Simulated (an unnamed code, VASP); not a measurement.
# WC in VASP and in the unnamed code

INCAR

```
PREC     = Accurate       # precision mode
ENCUT    = 520            # plane-wave cutoff, eV
EDIFF    = 1E-6           # SCF threshold, eV
ISMEAR   = 0              # smearing method
SIGMA    = 0.15           # smearing width, eV
LREAL    = F              # projectors in reciprocal space
LASPH    = T              # aspherical terms in the spheres
NELM     = 100            # most SCF steps
ALGO     = Normal         # electronic algorithm
ISIF     = 2              # what is computed and relaxed
LWAVE    = F              # write WAVECAR
LCHARG   = T              # write CHGCAR
GGA      = PE             # functional
LELF     = T              # ELF
LVHAR    = T            
NBANDS   = 16             # bands
```

KPOINTS

```
Automatic mesh
0
Gamma
  18 18 16
```

Contents of POSCAR:

```
WC
1.0
    2.9005014360      0.0000000000      0.0108768804
   -1.4502507180      2.5119079273     -0.0054384402
    0.0106087500      0.0000000000      2.8290000000
W C
1 1
Direct
    0.0000000000      0.0000000000      0.0000000000
    0.6666666667      0.3333333333      0.5000000000
```

Input for the unnamed code:

```yaml
crystal:
  lattice:
    - [2.900501436, 0.0, 0.0108768804]
    - [-1.450250718, 2.5119079273, -0.0054384402]
    - [0.01060875, 0.0, 2.829]
  atoms:
    - { symbol: W, position: [0.0, 0.0, 0.0] }
    - { symbol: C, position: [0.6666666667, 0.3333333333, 0.5] }
basis:
  ecutwfc: 420
kpoints:
  mp_grid: { grid: [18, 18, 16] }
hamiltonian:
  xc: pbe
scf:
  occupations: { method: gaussian, width: 0.15 }
output:
  forces: true
  stress: true
  eigenvalues: true
```

Change from the starting cell: strain +0.0075 x Voigt [0, 0, 0, 0, 1, 0], atoms carried along.

Alike in both runs: task single point; functional PBE; k mesh 18 × 18 × 16; occupations gaussian, width 0.15 eV; no spin polarisation.

```csv
,VASP,unnamed code
version,VASP 6.6.1,unnamed code
potentials or method,"VASP PAW PBE potentials, release 64 (W_sv, C)","scalar-relativistic, plane waves, PAW"
plane-wave cutoff (eV),520,420
valence electrons in the cell,18,18
```

The unnamed code gave:

```
gap on the k mesh at the Fermi level (eV)                     : none
pressure (GPa)                                                : 8.5
traceless stress, the component that is largest in VASP (GPa) : -2.41
```

Task: What did VASP give for the same quantities?

Result: gap on the k mesh at the Fermi level (eV): none; pressure (GPa): 9.6; traceless stress, the component that is largest in VASP (GPa): -2.42.

A gap of «none» marks a metal or a gap that the smearing closes. With one functional, cell and mesh, what is left measures potentials, basis and numerics.

Neither program's run includes spin-orbit coupling.

Run times:

- unnamed code: 35 s of wall time on 1 thread of an Arm Neoverse V1, started by `dft run input.yaml --threads 1 --pin off --max-ram 2560MiB --backend cpu --events-out ev --progress --plain --runs-dir out`.

Each run was timed once on a shared host, so it is rough. A run may also have computed things that aren't shown. The unnamed code was a development build.
